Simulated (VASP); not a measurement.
# Th2Te3 (P-3m1) in VASP: a series of runs, part 2 of 2

VASP 6.6.1. Earlier steps stand in the parts before.

## 4. Single point, PBEsol

This run uses another cell than the first one, of 37.89 Å³/atom.

INCAR

```
SYSTEM = Th2Te3
ALGO = Normal
EDIFF = 1E-6
ENCUT = 520
GGA = PS
ISIF = 2
ISMEAR = 0
LASPH = .TRUE.
LCHARG = .FALSE.
LREAL = .FALSE.
LWAVE = .FALSE.
NBANDS = 29
NELM = 100
PREC = Accurate
SIGMA = 0.05
```

KPOINTS

```
k-points
0
G
  4 4 4
  0 0 0
```

POSCAR

```
Th2Te3
1.0
    4.3981207324      0.0000000000      0.0000000000
   -2.1990603662      3.8088842832      0.0000000000
    0.0000000000      0.0000000000     11.3091863084
Th Te
2 3
Direct
    0.3333333333      0.6666666667      0.1671560997
    0.6666666667      0.3333333333      0.8328439003
    0.0000000000      0.0000000000      0.0000000000
    0.3333333333      0.6666666667      0.6755333186
    0.6666666667      0.3333333333      0.3244666814
```

The run is started by

```
cat potpaw_PBE.64/Th/POTCAR potpaw_PBE.64/Te/POTCAR > POTCAR
mpirun -np 1 vasp_std > vasp.out
```

Wall time 72 s (1 thread of AMD EPYC 9R45 (Zen 5), shared host); peak memory 0.32 GiB.

Results (log left out):

| Property | Result |
| --- | --- |
| Free energy | -32.0594 eV |
| Pressure | -0.7 GPa |
| Largest force | 0.046 eV/Å |
| Band gap on the k mesh | 0.11 eV |

Forces on the atoms (eV/Å):
```
Th   0.000  0.000 -0.046
Th   0.000  0.000  0.046
Te   0.000  0.000  0.000
Te   0.000  0.000 -0.015
Te   0.000  0.000  0.015
```

Levels at points of the mesh, in eV from the valence-band top:
| k point | band 17 | band 18 | band 19 | band 20 | band 21 | band 22 | band 23 | band 24 | band 25 | band 26 |
| --- | --- | --- | --- | --- | --- | --- | --- | --- | --- | --- |
| (0.00, 0.00, 0.00) | -2.24 | -1.91 | -1.65 | -1.65 | -0.17 | 0.22 | 0.22 | 0.96 | 1.29 | 1.29 |
| (0.50, 0.00, 0.00) | -2.30 | -2.13 | -2.12 | -1.90 | -0.96 | 0.81 | 1.00 | 1.25 | 1.37 | 1.38 |
| (0.00, 0.00, 0.50) | -2.21 | -2.21 | -1.69 | -1.69 | -0.11 | 0.23 | 0.23 | 0.87 | 1.29 | 1.29 |
| (0.50, 0.00, 0.50) | -2.69 | -2.21 | -1.95 | -1.80 | -0.88 | 0.58 | 0.96 | 1.24 | 1.38 | 1.40 |

Caveat: the PAW data sets were made with another functional, which shifts forces and pressure a little; spin-orbit coupling is left out, which moves the levels of the heavy elements; this functional lacks dispersion, which binds layers or chains, so the pressure and a relaxed spacing across them are unreliable. A k mesh can miss the band edges.

## 5. Relaxation of shape and atoms at fixed volume, PBEsol

This run uses another cell than the first one, of 37.89 Å³/atom.

INCAR

```
SYSTEM = Th2Te3
PREC     = Accurate       ! precision mode
ENCUT    = 600            ! plane-wave cutoff, eV
EDIFF    = 1E-7           ! SCF threshold, eV
ISMEAR   = 0              ! smearing method
SIGMA    = 0.05           ! smearing width, eV
LREAL    = .FALSE.        ! projectors in reciprocal space
LASPH    = .TRUE.         ! aspherical terms in the spheres
NELM     = 100            ! most SCF steps
ALGO     = Normal         ! electronic algorithm
ISIF     = 4              ! what is computed and relaxed
LWAVE    = .FALSE.        ! write WAVECAR
LCHARG   = .FALSE.        ! write CHGCAR
GGA      = PS             ! functional
IBRION   = 2              ! ionic algorithm
NSW      = 60             ! ionic steps
EDIFFG   = -0.04          ! ionic threshold
```

KPOINTS

```
Automatic mesh
0
G
  4 4 4
  0 0 0
```

POSCAR

```
Th2Te3
1.0
    5.1973903752      0.0000000000      0.0000000000
   -2.5986951876      4.5010720983      0.0000000000
    0.0000000000      0.0000000000      8.0983208081
Th Te
2 3
Direct
    0.3333333333      0.6666666667      0.2467000000
    0.6666666667      0.3333333333      0.7533000000
    0.0000000000      0.0000000000      0.0000000000
    0.3333333333      0.6666666667      0.6470000000
    0.6666666667      0.3333333333      0.3530000000
```

The run is started by

```
cat potpaw_PBE.64/Th/POTCAR potpaw_PBE.64/Te/POTCAR > POTCAR
mpirun -np 1 vasp_std > vasp.out
```

Wall time 13 min (1 thread of AMD EPYC 9R45 (Zen 5), shared host); peak memory 0.42 GiB.

It converged, with:

```
Free energy                  : -31.5200 eV
Energy gained by relaxing    : 174.2 meV/atom
Ionic steps                  : 16
Pressure after relaxing      : -7.9 GPa
Largest force after relaxing : 0.038 eV/Å
Band gap on the k mesh       : zero (bands 21 and 22 overlap by 0.72 eV)
```

Forces in eV/Å, atoms in the order of the input:
```
Th   0.000  0.000 -0.028
Th   0.000  0.000  0.028
Te   0.000  0.000  0.000
Te   0.000  0.000  0.038
Te   0.000  0.000 -0.038
```

Stress tensor (GPa, compression positive):
```
-7.93  0.00  0.00
 0.00 -7.93  0.00
 0.00  0.00 -7.82
```

Step by step:
```csv
step,energy change (eV),largest force (eV/Å),pressure (GPa),volume (Å³)
1,0.0000,0.7435,-5.20,189.45
2,-0.0720,0.7778,-5.64,189.45
3,-0.2336,0.6770,-6.75,189.45
4,-0.2909,1.0920,-8.25,189.45
5,-0.3518,1.0311,-8.57,189.45
6,-0.4819,1.0032,-8.97,189.45
7,-0.4640,1.2277,-6.91,189.45
8,-0.5306,1.0145,-8.88,189.45
9,-0.5632,0.8840,-8.29,189.45
10,-0.6611,0.7242,-7.85,189.45
11,-0.6777,0.8770,-7.46,189.45
12,-0.7892,0.5423,-7.72,189.45
13,-0.8695,0.0625,-7.94,189.45
14,-0.8703,0.0463,-7.95,189.45
15,-0.8703,0.0512,-7.95,189.45
16,-0.8709,0.0375,-7.89,189.45
```

Final structure:
```
Th Te
1.0
     5.63847    0.00000    0.00000
    -2.81924    4.88306    0.00000
     0.00000    0.00000    6.88086
Th Te
2 3
Direct
  0.33333 0.66667 0.17494
  0.66667 0.33333 0.82506
  0.00000 0.00000 0.00000
  0.33333 0.66667 0.70596
  0.66667 0.33333 0.29404
```

Levels at points of the mesh, in eV from the Fermi level:
```
           k point  band 18  band 19  band 20  band 21  band 22  band 23  band 24  band 25
(0.00, 0.00, 0.00)    -1.59    -1.24    -1.24    -0.50    -0.50     0.81     1.32     1.49
(0.50, 0.00, 0.00)    -2.37    -1.95    -0.92    -0.26    -0.19     1.01     1.01     1.13
(0.00, 0.00, 0.50)    -2.36    -1.60    -1.60     0.20     0.20     1.07     1.07     1.34
(0.50, 0.00, 0.50)    -2.07    -1.74    -1.23     0.21     0.29     0.87     0.96     1.13
```

Caveat: a cell axis changed by over 15 % at a fixed basis, so the end point is rough; the PAW data sets were made with another functional, which shifts forces and pressure a little; spin-orbit coupling is left out, which moves the levels of the heavy elements.

## 6. The runs side by side

| task | cell | cutoff (eV) | gap on the mesh (eV) | pressure (GPa) | largest force (eV/Å) |
| --- | --- | --- | --- | --- | --- |
| single point | a = 4.399, b = 4.399, c = 10.985 Å, angles 90.0, 90.0, 120.0°, 5 atoms, atomic positions A | 520 | 0.10 | -0.6 | 0.02 |
| relaxation of shape and atoms at fixed volume | relaxed from a = 4.361, b = 4.361, c = 11.177 Å, angles 90.0, 90.0, 120.0°, 5 atoms, atomic positions B | 600 | 0.10 | -0.7 | 0.01 |
| single point | a = 4.398, b = 4.398, c = 11.309 Å, angles 90.0, 90.0, 120.0°, 5 atoms, atomic positions C | 520 | 0.11 | -0.7 | 0.05 |
| relaxation of shape and atoms at fixed volume | relaxed from a = 5.197, b = 5.197, c = 8.098 Å, angles 90.0, 90.0, 120.0°, 5 atoms, atomic positions D | 600 | none | -7.9 | 0.04 |

Alike in all rows: level PBEsol; potentials or basis VASP PAW PBE potentials, release 64 (Th, Te); no spin polarisation; k mesh 4 × 4 × 4; smearing gaussian 0.05 eV.

Caveats: the PAW data sets were made with another functional, which shifts forces and pressure a little; spin-orbit coupling is left out, which moves the levels of the heavy elements; this functional lacks dispersion, which binds layers or chains, so the pressure and a relaxed spacing across them are unreliable (at least some runs); a cell axis changed by over 15 % at a fixed basis, so the end point is rough (at least some runs).

Absolute energies hang on the potentials; compare differences alone.
